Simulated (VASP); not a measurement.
# Sr4Er (Pm-3m) in VASP: notebook

Runs on Sr4Er. Level: PBE. Tasks: single point, relaxation of cell and atoms.

Program: VASP 6.6.1. These are calculated values, not measurements. Logs are shortened: lines on timing, memory, paths and dates and some standing lists are left out, and cuts for length are marked.

### 1 The cell of the first run

It takes space group Pm-3m (No. 221, cubic). Conventional cell: a = 4.543 Å, b = 4.543 Å, c = 4.543 Å, α = 90.00°, β = 90.00°, γ = 90.00°. Within 3.0 Å of Sr (site symmetry m-3m) lie 6 Sr at 2.27 Å. Within 3.0 Å of Sr (site symmetry 4/mmm) lie 2 Sr at 2.27 Å. Er (site symmetry m-3m) has 20 Sr at 3.21 to 3.93 Å within 4.2 Å.

The cell was generated, and may not be a known phase.

### 2 Single point, PBE

Contents of INCAR:

```
SYSTEM = Sr4Er
PREC = Accurate
ENCUT = 500
EDIFF = 1E-6
ISMEAR = 0
SIGMA = 0.1
LREAL = .False.
LASPH = .True.
NELM = 200
ALGO = Normal
ISIF = 2
LWAVE = .False.
LCHARG = .False.
GGA = PE
NBANDS = 32
GGA_COMPAT = .False.
LMAXMIX = 6
```

Contents of KPOINTS:

```
Automatic mesh
0
Gamma
  4 4 4
  0 0 0
```

Contents of POSCAR:

```
Sr4Er
1.0
    4.5427104400      0.0000000000      0.0000000000
    0.0000000000      4.5427104400      0.0000000000
    0.0000000000      0.0000000000      4.5427104400
Sr Er
4 1
Direct
    0.5000000000      0.5000000000      0.5000000000
    0.0000000000      0.5000000000      0.5000000000
    0.5000000000      0.0000000000      0.5000000000
    0.5000000000      0.5000000000      0.0000000000
    0.0000000000      0.0000000000      0.0000000000
```

Potentials or basis: VASP PAW PBE potentials, release 64 (Sr_sv, Er_3), 4f in core.

Run with:

```bash
cat potpaw_PBE.64/Sr_sv/POTCAR potpaw_PBE.64/Er_3/POTCAR > POTCAR
mpirun -np 1 vasp_std > vasp.out
```

OUTCAR:

```text
SYSTEM = Sr4Er
   PREC = Accurate
   ENCUT = 500
   EDIFF = 1E-6
   ISMEAR = 0
   LREAL = .False.
   LASPH = .True.
   NELM = 200
   ISIF = 2
   GGA = PE

 ion  position               nearest neighbor table
   1  0.500  0.500  0.500-   2 2.27   3 2.27   4 2.27   4 2.27   3 2.27   2 2.27   5 3.93   5 3.93
                             5 3.93   5 3.93   5 3.93   5 3.93   5 3.93   5 3.93   3 5.08   2 5.08
   2  0.000  0.500  0.500-   1 2.27   1 2.27   4 3.21   5 3.21   4 3.21   5 3.21   3 3.21   5 3.21
                             5 3.21   3 3.21   3 3.21   4 3.21   4 3.21   3 3.21   1 5.08   1 5.08
   3  0.500  0.000  0.500-   1 2.27   1 2.27   4 3.21   5 3.21   4 3.21   5 3.21   2 3.21   2 3.21
                             4 3.21   4 3.21   2 3.21   5 3.21   5 3.21   2 3.21   1 5.08   1 5.08
   4  0.500  0.500  0.000-   1 2.27   1 2.27   3 3.21   5 3.21   2 3.21   2 3.21   3 3.21   3 3.21
                             5 3.21   3 3.21   2 3.21   5 3.21   2 3.21   5 3.21   1 5.08   1 5.08
   5  0.000  0.000  0.000-   2 3.21   3 3.21   4 3.21   2 3.21   3 3.21   2 3.21   4 3.21   2 3.21
                             3 3.21   4 3.21   3 3.21   4 3.21   1 3.93   1 3.93   1 3.93   1 3.93

 -----------------------------------------------------------------------------
|                                                                             |
|           W    W    AA    RRRRR   N    N  II  N    N   GGGG   !!!           |
|           W    W   A  A   R    R  NN   N  II  NN   N  G    G  !!!           |
|           W    W  A    A  R    R  N N  N  II  N N  N  G       !!!           |
|           W WW W  AAAAAA  RRRRR   N  N N  II  N  N N  G  GGG   !            |
|           WW  WW  A    A  R   R   N   NN  II  N   NN  G    G                |
|           W    W  A    A  R    R  N    N  II  N    N   GGGG   !!!           |
|                                                                             |
|     The distance between some ions is very small. Please check the          |
|     nearest-neighbor list in the OUTCAR file.                               |
|     I HOPE YOU KNOW WHAT YOU ARE DOING!                                     |
|                                                                             |
 -----------------------------------------------------------------------------

  LATTYP: Found a simple cubic cell.
 ALAT       =     4.5427104400

  Lattice vectors:

 A1 = (   4.5427104400,   0.0000000000,   0.0000000000)
 A2 = (   0.0000000000,   4.5427104400,   0.0000000000)
 A3 = (   0.0000000000,   0.0000000000,   4.5427104400)

Analysis of symmetry for initial positions (statically):
=====================================================================
 Subroutine PRICEL returns:
 Original cell was already a primitive cell.

 Routine SETGRP: Setting up the symmetry group for a
 simple cubic supercell.

 Subroutine GETGRP returns: Found 48 space group operations
[... 119 lines left out ...]
   NELECT =      49.0000    total number of electrons
   NUPDOWN=      -1.0000    fix difference up-down
   EMIN   =  10.00;   EMAX   =-10.00  energy-range for DOS
   EFERMI =   0.00;   METHOD = LEGACY
   ISMEAR =     0;   SIGMA  =   0.10  broadening in eV -4-tet -1-fermi 0-gaus
   EFERMI_NEDOS =   21; number of points for ismear=-14 and -15
   IALGO  =     38    algorithm
   IMIX   =      4    mixing-type and parameters
     AMIX     =   0.40;   BMIX     =  1.00
     AMIX_MAG =   1.60;   BMIX_MAG =  1.00
  volume/ion in A,a.u.               =      18.75       126.52
  Fermi-wavevector in a.u.,A,eV,Ry     =   1.318738  2.492053 23.661477  1.739070
  Thomas-Fermi vector in A             =   2.448686
   LORBIT       =      0    0 simple, 1 ext, 2 COOP (PROOUT), +10 PAW based schemes
   GGA     = PE    functional components
   LHFCALC =     F    Hartree Fock is set to
   AEXX    =    0.0000 exact exchange contribution
   IVDW    =     0    specifies the selected vdW correction
   LEPSILON=     F    determine dielectric tensor
   LRPA    =     F    only Hartree local field effects (RPA)
 non-spin polarized calculation
 Gauss-broadening in eV      SIGMA  =   0.10
  energy-cutoff  :      500.00
  volume of cell :       93.74
 maximum number of plane-waves:      2409
 NGX is ok and might be reduce to    36

 number of electron      48.9999998 magnetization

 Free energy of the ion-electron system (eV)
  ---------------------------------------------------
  ext. energy  EPLUGINS =         0.00000000
  ---------------------------------------------------
  free energy    TOTEN  =         9.81285289 eV

  energy without entropy =        9.84028990  energy(sigma->0) =        9.82657139

 E-fermi :   6.3931     XC(G=0): -11.5738

 val. band max:        6.3623858304   @ k =   0.5000   0.5000   0.0000
 cond. band min:       6.4369537241   @ k =   0.5000   0.2500   0.0000
 fundamental gap:      0.0745678937
 Fermi energy:         6.3931109735

 k-point     1 :       0.0000    0.0000    0.0000
  band No.  band energies     occupation
      1     -31.9358      2.00000
      2     -28.6886      2.00000
      3     -28.6886      2.00000
      4     -27.0982      2.00000
      5     -18.2453      2.00000
      6     -18.2453      2.00000
[... 339 lines left out ...]
     31       8.9374      0.00000
     32      10.9032      0.00000

------------------------ aborting loop because EDIFF is reached ----------------------------------------

  FORCE on cell =-STRESS in cart. coord.  units (eV):
  Direction    XX          YY          ZZ          XY          YZ          ZX
  --------------------------------------------------------------------------------------
  -------------------------------------------------------------------------------------
  Total       48.1431478     48.1431478     48.1431478      0.0000000      0.0000000     -0.0000000
  in kB      822.8106420    822.8106420    822.8106420      0.0000000      0.0000000     -0.0000000
  external PRESSURE =     822.8106420 kB  Pullay stress =       0.0000000 kB

 VOLUME and BASIS-vectors are now :
 -----------------------------------------------------------------------------
  energy-cutoff  :      500.00
  volume of cell :       93.74
      direct lattice vectors                 reciprocal lattice vectors
     4.542710440  0.000000000  0.000000000     0.220132895  0.000000000  0.000000000
     0.000000000  4.542710440  0.000000000     0.000000000  0.220132895  0.000000000
     0.000000000  0.000000000  4.542710440     0.000000000  0.000000000  0.220132895

 POSITION                                       TOTAL-FORCE (eV/Angst)
 -----------------------------------------------------------------------------------
      2.27136      2.27136      2.27136         0.000000      0.000000      0.000000
      0.00000      2.27136      2.27136         0.000000      0.000000      0.000000
      2.27136      0.00000      2.27136         0.000000      0.000000      0.000000
      2.27136      2.27136      0.00000         0.000000      0.000000      0.000000
      0.00000      0.00000      0.00000         0.000000      0.000000      0.000000
 -----------------------------------------------------------------------------------
    total drift:                                0.000000      0.000000      0.000000

  FREE ENERGIE OF THE ION-ELECTRON SYSTEM (eV)
  ---------------------------------------------------
  free  energy   TOTEN  =         9.8128528859 eV

  energy  without entropy=        9.8402899033  energy(sigma->0) =        9.82657139
```

OSZICAR:

```text
N       E                     dE             d eps       ncg     rms          rms(c)
DAV:   1     0.371587757995E+03    0.37159E+03   -0.24039E+04   984   0.153E+03
DAV:   2     0.276043517962E+02   -0.34398E+03   -0.33128E+03  1112   0.504E+02
DAV:   3     0.683003044141E+01   -0.20774E+02   -0.20138E+02  1152   0.965E+01
DAV:   4     0.487341178769E+01   -0.19566E+01   -0.19391E+01  1080   0.174E+01
DAV:   5     0.470673953219E+01   -0.16667E+00   -0.16261E+00   968   0.463E+00    0.119E+02
DAV:   6     0.955626557278E+01    0.48495E+01   -0.33449E+01   984   0.240E+01    0.705E+01
DAV:   7     0.978336595978E+01    0.22710E+00   -0.22843E+00  1128   0.841E+00    0.194E+01
DAV:   8     0.981480017718E+01    0.31434E-01   -0.27144E-01   952   0.319E+00    0.336E+00
DAV:   9     0.981329141468E+01   -0.15088E-02   -0.47235E-02  1120   0.131E+00    0.152E+00
DAV:  10     0.981272832147E+01   -0.56309E-03   -0.27753E-03   968   0.325E-01    0.344E-01
DAV:  11     0.981282406217E+01    0.95741E-04   -0.34840E-04  1128   0.164E-01    0.161E-01
DAV:  12     0.981284435029E+01    0.20288E-04   -0.16951E-04  1032   0.876E-02    0.508E-02
DAV:  13     0.981285262155E+01    0.82713E-05   -0.38608E-05   960   0.460E-02    0.884E-03
DAV:  14     0.981285288588E+01    0.26434E-06   -0.45253E-06   880   0.146E-02
   1 F= 0.98128529E+01 E0= 0.98265714E+01  d E =-.274370E-01
```

Run time: 41 s. Hardware: 1 thread of AMD EPYC 7R13 (Zen 3), shared host; peak memory 0.18 GiB.

The run converged, but its numbers aren't listed here, since they failed a check.

Caveat: the cell stands under pressure; spin-orbit coupling is left out, which moves the levels of the heavy elements; the 4f electrons are frozen in the core, so they carry no moment and show no levels.

### 3 Relaxation of cell and atoms, PBE

Contents of INCAR:

```
SYSTEM = Sr4Er
PREC     = Accurate       ! precision mode
ENCUT    = 500            ! plane-wave cutoff, eV
EDIFF    = 1E-7           ! SCF threshold, eV
ISMEAR   = 0              ! smearing method
SIGMA    = 0.1            ! smearing width, eV
LREAL    = .False.        ! projectors in reciprocal space
LASPH    = .True.         ! aspherical terms in the spheres
NELM     = 200            ! most SCF steps
ALGO     = Normal         ! electronic algorithm
ISIF     = 3              ! what is computed and relaxed
LWAVE    = .False.        ! write WAVECAR
LCHARG   = .False.        ! write CHGCAR
GGA      = PE             ! functional
IBRION   = 2              ! ionic algorithm
NSW      = 90             ! ionic steps
EDIFFG   = -0.04          ! ionic threshold
GGA_COMPAT= .False.      
NELMIN   = 4            
LMAXMIX  = 6              ! l up to which the mixer works
```

Contents of KPOINTS:

```
regular mesh
0
Gamma
  4 4 4
  0 0 0
```

POSCAR is that of step 2.

Potentials or basis: VASP PAW PBE potentials, release 64 (Sr_sv, Er_3), 4f in core.

Run with:

```bash
cat potpaw_PBE.64/Sr_sv/POTCAR potpaw_PBE.64/Er_3/POTCAR > POTCAR
mpirun -np 1 vasp_std > vasp.out
```

It took 3.8 min on 1 thread of AMD EPYC 7R13 (Zen 3), shared host; peak memory 0.18 GiB.

It converged, with:

* Free energy: -6.2148 eV
* Relaxed volume: 51.63 Å³/atom
* Relaxed cell: a = 6.367 Å, b = 6.367 Å, c = 6.367 Å, α = 90.00°, β = 90.00°, γ = 90.00°
* Space group after relaxing (to 0.1 Å): Pm-3m (No. 221)
* Energy gained by relaxing: 3205.5 meV/atom
* Ionic steps: 5
* Pressure after relaxing: 0.0 GPa
* Band gap on the k mesh: zero (an odd number of electrons rules out a gap without spin polarisation)

The path:
| step | energy change (eV) | largest force (eV/Å) | pressure (GPa) | volume (Å³) |
| --- | --- | --- | --- | --- |
| 1 | 0.0000 | 0.0000 | 82.27 | 93.74 |
| 2 | -15.9231 | 0.0000 | -0.86 | 294.43 |
| 3 | -15.5943 | 0.0000 | 2.97 | 204.18 |
| 4 | -16.0230 | 0.0000 | -0.22 | 265.54 |
| 5 | -16.0276 | 0.0000 | 0.02 | 258.15 |

Final structure:
```
CELL_PARAMETERS angstrom
6.36732 0.00000 0.00000
0.00000 6.36732 0.00000
0.00000 0.00000 6.36732
ATOMIC_POSITIONS crystal
Sr 0.50000 0.50000 0.50000
Sr 0.00000 0.50000 0.50000
Sr 0.50000 0.00000 0.50000
Sr 0.50000 0.50000 0.00000
Er 0.00000 0.00000 0.00000
```

Levels at points of the mesh, in eV from the Fermi level:
```tsv
k point	band 21	band 22	band 23	band 24	band 25	band 26	band 27	band 28	band 29
(0.00, 0.00, 0.00)	-0.56	-0.34	-0.34	-0.34	-0.34	-0.34	0.87	0.87	1.02
(0.50, 0.00, 0.00)	-2.20	-0.05	0.02	0.02	0.27	0.49	0.49	0.56	0.59
(0.50, 0.50, 0.00)	-1.36	-0.94	-0.94	0.03	0.03	0.80	0.91	1.08	1.12
(0.50, 0.50, 0.50)	-0.75	-0.75	-0.75	-0.09	-0.09	-0.09	0.22	1.31	1.31
```

Caveat: the volume moved by over 15 % at a fixed basis, so the end points are rough; spin-orbit coupling is left out, which moves the levels of the heavy elements; the 4f electrons are frozen in the core, so they carry no moment and show no levels.

### 4 Single point, PBE

This run uses another cell than the first one, of 52.41 Å³/atom.

Contents of INCAR:

```
SYSTEM = Sr4Er
PREC = Accurate
ENCUT = 500
EDIFF = 1E-6
ISMEAR = 0
SIGMA = 0.1
LREAL = .FALSE.
LASPH = .TRUE.
NELM = 200
ALGO = Normal
ISIF = 2
LWAVE = .FALSE.
LCHARG = .TRUE.
GGA = PE
LELF = .TRUE.
LVHAR = .TRUE.
NBANDS = 32
GGA_COMPAT = .FALSE.
LMAXMIX = 6
```

Contents of KPOINTS:

```
Automatic mesh
0
G
  4 4 4
  0 0 0
```

POSCAR: that of step 3 with these lines changed.

```diff
@@ -2,5 +2,5 @@
 1.0
-    4.5427104400      0.0000000000      0.0000000000
-    0.0000000000      4.5427104400      0.0000000000
-    0.0000000000      0.0000000000      4.5427104400
+    6.3991186827      0.0000000000      0.0000000000
+    0.0000000000      6.3991186827      0.0000000000
+    0.0000000000      0.0000000000      6.3991186827
 Sr Er
```

Run with:

```bash
cat potpaw_PBE.64/Sr_sv/POTCAR potpaw_PBE.64/Er_3/POTCAR > POTCAR
mpirun -np 1 vasp_std > vasp.out
```

Run time: 1.8 min. Hardware: 1 thread of AMD EPYC 7R13 (Zen 3), shared host; peak memory 0.31 GiB.

Results (log left out):

```yaml
Free_energy: -6.3033 eV
Pressure: 0.1 GPa
Band_gap_on_the_k_mesh: zero (an odd number of electrons rules out a gap without spin polarisation)
```

Levels at points of the mesh, in eV from the Fermi level:
| k point | band 23 | band 24 | band 25 | band 26 | band 27 | band 28 |
| --- | --- | --- | --- | --- | --- | --- |
| (0.00, 0.00, 0.00) | -0.34 | -0.32 | -0.32 | -0.32 | 0.85 | 0.85 |
| (0.50, 0.00, 0.00) | 0.03 | 0.03 | 0.27 | 0.47 | 0.47 | 0.54 |
| (0.50, 0.50, 0.00) | -0.95 | 0.03 | 0.03 | 0.79 | 0.90 | 1.07 |
| (0.50, 0.50, 0.50) | -0.75 | -0.10 | -0.10 | -0.10 | 0.15 | 1.28 |

Caveat: spin-orbit coupling is left out, which moves the levels of the heavy elements; the 4f electrons are frozen in the core, so they carry no moment and show no levels. Spin polarisation is off, so any magnetic state and its effect on volume and gap are missing.

### 5 Single point, PBE

This run uses another cell than the first one, of 52.41 Å³/atom.

Contents of INCAR:

```
PREC = Accurate
ENCUT = 500
EDIFF = 1E-6
ISMEAR = 0
SIGMA = 0.1
LREAL = False
LASPH = True
NELM = 200
ALGO = Normal
ISIF = 2
LWAVE = False
LCHARG = True
GGA = PE
LELF = True
LVHAR = True
NBANDS = 32
GGA_COMPAT = False
LMAXMIX = 6
```

Contents of KPOINTS:

```
regular mesh
0
Gamma
  6 6 6
```

POSCAR is that of step 4.

Run with:

```bash
cat potpaw_PBE.64/Sr_sv/POTCAR potpaw_PBE.64/Er_3/POTCAR > POTCAR
mpirun -np 1 vasp_std > vasp.out
```

Run time: 3.3 min. Hardware: 1 thread of AMD EPYC 7R13 (Zen 3), shared host; peak memory 0.37 GiB.

Results (log left out):

- Free energy: -6.2887 eV
- Pressure: 0.0 GPa
- Band gap on the k mesh: zero (an odd number of electrons rules out a gap without spin polarisation)

Levels at points of the mesh, in eV from the Fermi level:
```tsv
k point	band 23	band 24	band 25	band 26	band 27	band 28
(0.00, 0.00, 0.00)	-0.34	-0.32	-0.32	-0.32	0.86	0.86
(0.50, 0.00, 0.00)	0.03	0.03	0.27	0.48	0.48	0.55
(0.50, 0.50, 0.00)	-0.95	0.03	0.03	0.80	0.90	1.08
(0.50, 0.50, 0.50)	-0.75	-0.10	-0.10	-0.10	0.15	1.29
```

Caveat: spin-orbit coupling is left out, which moves the levels of the heavy elements; the 4f electrons are frozen in the core, so they carry no moment and show no levels.

(Part 1 of 2 ends here.)

The gap in the log of VASP goes by the Fermi energy; the results here count the filled bands.